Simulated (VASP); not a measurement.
# BN (P6_3mc) in VASP: further runs

The runs below take BN through single point, relaxation of cell and atoms, with r2SCAN, HSE06.

Everything below comes from runs of VASP 6.6.1. Logs are shortened: lines on timing, memory, paths and dates and some standing lists are left out, and cuts for length are marked.

## 1. The cell of the first run

It takes space group P6_3mc (No. 186, hexagonal). Conventional cell: a = 2.544 Å, b = 2.544 Å, c = 4.208 Å, α = 90.00°, β = 90.00°, γ = 120.00°. B (site symmetry 3m) has 4 N at 1.56 to 1.58 Å within 2.1 Å. N (site symmetry 3m) has 4 B at 1.56 to 1.58 Å within 2.1 Å.

## 2. Single point, r2SCAN

The input, POSCAR:

```
BN
1.0
    2.5439500113      0.0000000000      0.0000000000
   -1.2719750056      2.2031253357      0.0000000000
    0.0000000000      0.0000000000      4.2078152881
B N
2 2
Direct
    0.3333333333      0.6666666667      0.0002034636
    0.6666666667      0.3333333333      0.5002034636
    0.3333333333      0.6666666667      0.3747965364
    0.6666666667      0.3333333333      0.8747965364
```

The input, INCAR.step1:

```
SYSTEM = BN
  PREC = Accurate
  ENCUT = 1460
  ISMEAR = 0
  SIGMA = 0.01
  LREAL = .FALSE.
  LASPH = .TRUE.
  NELM = 120
  NBANDS = 16
  GGA = PE
  ALGO = Normal
  EDIFF = 1E-5
  LWAVE = .TRUE.
  LCHARG = .FALSE.
  GGA_COMPAT = .FALSE.
```

The input, INCAR.step2:

```
SYSTEM = BN
  PREC = Accurate
  ENCUT = 1460
  EDIFF = 1E-6
  ISMEAR = 0
  SIGMA = 0.01
  LREAL = .FALSE.
  LASPH = .TRUE.
  NELM = 120
  ALGO = Normal
  ISIF = 2
  LWAVE = .FALSE.
  LCHARG = .FALSE.
  METAGGA = R2SCAN
  LMIXTAU = .TRUE.
  NBANDS = 16
  ISTART = 1
  GGA_COMPAT = .FALSE.
```

The input, KPOINTS:

```
Automatic mesh
0
G
  12 12 6
  0 0 0
```

Potentials or basis: VASP PAW PBE potentials, release 64 (B_h, N_h).

Run with:

```console
> cat potpaw_PBE.64/B_h/POTCAR potpaw_PBE.64/N_h/POTCAR > POTCAR
> cp INCAR.step1 INCAR
> mpirun -np 1 vasp_std > vasp.out
> cp INCAR.step2 INCAR
> mpirun -np 1 vasp_std > vasp.out
```

OUTCAR:

```text
SYSTEM = BN
   PREC = Accurate
   ENCUT = 1460
   EDIFF = 1E-6
   ISMEAR = 0
   LREAL = .FALSE.
   LASPH = .TRUE.
   NELM = 120
   ISIF = 2
   METAGGA = R2SCAN
   ISTART = 1

 ion  position               nearest neighbor table
   1  0.333  0.667  0.000-
   2  0.667  0.333  0.500-
   3  0.333  0.667  0.375-
   4  0.667  0.333  0.875-

  LATTYP: Found a hexagonal cell.
 ALAT       =     2.5439500113
 C/A-ratio  =     1.6540479449

  Lattice vectors:

 A1 = (   2.5439500113,   0.0000000000,   0.0000000000)
 A2 = (  -1.2719750056,   2.2031253357,   0.0000000000)
 A3 = (   0.0000000000,   0.0000000000,   4.2078152881)

Analysis of symmetry for initial positions (statically):
=====================================================================
 Subroutine PRICEL returns:
 Original cell was already a primitive cell.

 Routine SETGRP: Setting up the symmetry group for a
 hexagonal supercell.

 Subroutine GETGRP returns: Found 12 space group operations
 (whereof  6 operations were pure point group operations)
 out of a pool of 24 trial point group operations.

The static configuration has the point symmetry C_3v.
 The point group associated with its full space group is C_6v.

Analysis of symmetry for dynamics (positions and initial velocities):
=====================================================================
 Subroutine PRICEL returns:
 Original cell was already a primitive cell.

 Routine SETGRP: Setting up the symmetry group for a
 hexagonal supercell.

 Subroutine GETGRP returns: Found 12 space group operations
 (whereof  6 operations were pure point group operations)
 out of a pool of 24 trial point group operations.

The dynamic configuration has the point symmetry C_3v.
 The point group associated with its full space group is C_6v.

 Subroutine INISYM returns: Found 12 space group operations
 (whereof  6 operations are pure point group operations),
 and found     1 'primitive' translations

----------------------------------------------------------------------------------------

                                     Primitive cell

  volume of cell :      23.5833
[... 89 lines left out ...]
   LSORBIT =      F    spin-orbit coupling
   LASPH  =      T    aspherical Exc in radial PAW
   ENCUT  = 1460.0 eV 107.31 Ry   10.36 a.u.   7.93  7.93 13.11*2*pi/ulx,y,z
   NELM   =    120;   NELMIN=  2; NELMDL=  0     # of ELM steps
   EDIFF  = 0.1E-05   stopping-criterion for ELM
   LREAL  =      F    real-space projection
   EDIFFG = 0.1E-04   stopping-criterion for IOM
   NSW    =      0    number of steps for IOM
   IBRION =     -1    ionic relax: 0-MD 1-quasi-New 2-CG
   NFREE  =      0    steps in history (QN), initial steepest desc. (CG)
   ISIF   =      2    stress and relaxation
   ISYM   =      2    0-nonsym 1-usesym 2-fastsym
   POTIM  = 0.5000    time-step for ionic-motion
   TEBEG  =    0.0;   TEEND  =   0.0 temperature during run
   PSTRESS=    0.0 pullay stress
   NELECT =      16.0000    total number of electrons
   NUPDOWN=      -1.0000    fix difference up-down
   EMIN   =  10.00;   EMAX   =-10.00  energy-range for DOS
   EFERMI =   0.00;   METHOD = LEGACY
   ISMEAR =     0;   SIGMA  =   0.01  broadening in eV -4-tet -1-fermi 0-gaus
   EFERMI_NEDOS =   21; number of points for ismear=-14 and -15
   IALGO  =     38    algorithm
   IMIX   =      4    mixing-type and parameters
     AMIX     =   0.40;   BMIX     =  1.00
     AMIX_MAG =   1.60;   BMIX_MAG =  1.00
  volume/ion in A,a.u.               =       5.90        39.79
  Fermi-wavevector in a.u.,A,eV,Ry     =   1.438512  2.718393 28.154745  2.069315
  Thomas-Fermi vector in A             =   2.557470
   LORBIT       =      0    0 simple, 1 ext, 2 COOP (PROOUT), +10 PAW based schemes
   METAGGA = R2SCAN    functional components
   LHFCALC =     F    Hartree Fock is set to
   AEXX    =    0.0000 exact exchange contribution
   IVDW    =     0    specifies the selected vdW correction
   LEPSILON=     F    determine dielectric tensor
   LRPA    =     F    only Hartree local field effects (RPA)
 non-spin polarized calculation
 Gauss-broadening in eV      SIGMA  =   0.01
  energy-cutoff  :     1460.00
  volume of cell :       23.58
 maximum number of plane-waves:      3020
 NGX is ok and might be reduce to    32

 number of electron      16.0000000 magnetization

 Free energy of the ion-electron system (eV)
  ---------------------------------------------------
  ext. energy  EPLUGINS =         0.00000000
  ---------------------------------------------------
  free energy    TOTEN  =       -38.32999051 eV

  energy without entropy =      -38.32999051  energy(sigma->0) =      -38.32999051

 E-fermi :   9.1858     XC(G=0): -13.7556

 val. band max:        9.1105821838   @ k =   0.0000   0.0000   0.0000
 cond. band min:      14.8457182702   @ k =   0.3333   0.3333   0.0000
 fundamental gap:      5.7351360864
 Fermi energy:         9.1858143633

 k-point     1 :       0.0000    0.0000    0.0000
  band No.  band energies     occupation
      1     -12.3739      2.00000
      2      -8.1352      2.00000
      3      -2.2109      2.00000
      4       6.9046      2.00000
      5       6.9046      2.00000
      6       8.8395      2.00000
[... 433 lines left out ...]
      3      -0.0642      2.00000
      4       1.4531      2.00000
      5       2.8520      2.00000
      6       4.6461      2.00000
[... 8 lines left out ...]
     15      26.3580      0.00000
     16      26.6155      0.00000

 [... further k-points ...]

------------------------ aborting loop because EDIFF is reached ----------------------------------------

  FORCE on cell =-STRESS in cart. coord.  units (eV):
  Direction    XX          YY          ZZ          XY          YZ          ZX
  --------------------------------------------------------------------------------------
  -------------------------------------------------------------------------------------
  Total       -0.0777827     -0.0777827     -0.0760684     -0.0000000      0.0000000      0.0000000
  in kB       -5.2843206     -5.2843206     -5.1678546     -0.0000000      0.0000000      0.0000000
  external PRESSURE =      -5.2454986 kB  Pullay stress =       0.0000000 kB

 VOLUME and BASIS-vectors are now :
 -----------------------------------------------------------------------------
  energy-cutoff  :     1460.00
  volume of cell :       23.58
      direct lattice vectors                 reciprocal lattice vectors
     2.543950011  0.000000000  0.000000000     0.393089485  0.226950320  0.000000000
    -1.271975006  2.203125336  0.000000000     0.000000000  0.453900640  0.000000000
     0.000000000  0.000000000  4.207815288     0.000000000  0.000000000  0.237653017

 POSITION                                       TOTAL-FORCE (eV/Angst)
 -----------------------------------------------------------------------------------
     -0.00000      1.46875      0.00086         0.000000     -0.000000      0.000878
      1.27198      0.73438      2.10476        -0.000000      0.000000      0.000878
     -0.00000      1.46875      1.57707        -0.000000     -0.000000     -0.000878
      1.27198      0.73438      3.68098         0.000000     -0.000000     -0.000878
 -----------------------------------------------------------------------------------
    total drift:                               -0.000000     -0.000000      0.007363

  FREE ENERGIE OF THE ION-ELECTRON SYSTEM (eV)
  ---------------------------------------------------
  free  energy   TOTEN  =       -38.3299905142 eV

  energy  without entropy=      -38.3299905142  energy(sigma->0) =      -38.32999051
```

OUTCAR.step1:

```text
SYSTEM = BN
   PREC = Accurate
   ENCUT = 1460
   ISMEAR = 0
   LREAL = .FALSE.
   LASPH = .TRUE.
   NELM = 120
[... 687 lines left out ...]
      1.27198      0.73438      2.10476         0.000000     -0.000000      0.006265
     -0.00000      1.46875      1.57707        -0.000000     -0.000000     -0.006265
      1.27198      0.73438      3.68098         0.000000      0.000000     -0.006265
 -----------------------------------------------------------------------------------
    total drift:                               -0.000000      0.000000     -0.000221

  FREE ENERGIE OF THE ION-ELECTRON SYSTEM (eV)
  ---------------------------------------------------
  free  energy   TOTEN  =       -34.8696498122 eV

  energy  without entropy=      -34.8696498122  energy(sigma->0) =      -34.86964981
```

Run time: 3 min. Hardware: 1 thread of Intel Xeon Platinum 8559C (Emerald Rapids), shared host; peak memory 0.3 GiB.

Results:

- Free energy: -38.3300 eV
- Pressure: -0.5 GPa
- Band gap on the k mesh: 5.74 eV (least direct gap 9.00 eV)

Caveat: the structure was generated, so it needn't be the stable form of BN; the PAW data sets were made with another functional, which shifts forces and pressure a little. A k mesh can miss the band edges.

(Continued in part 2 of 2.)
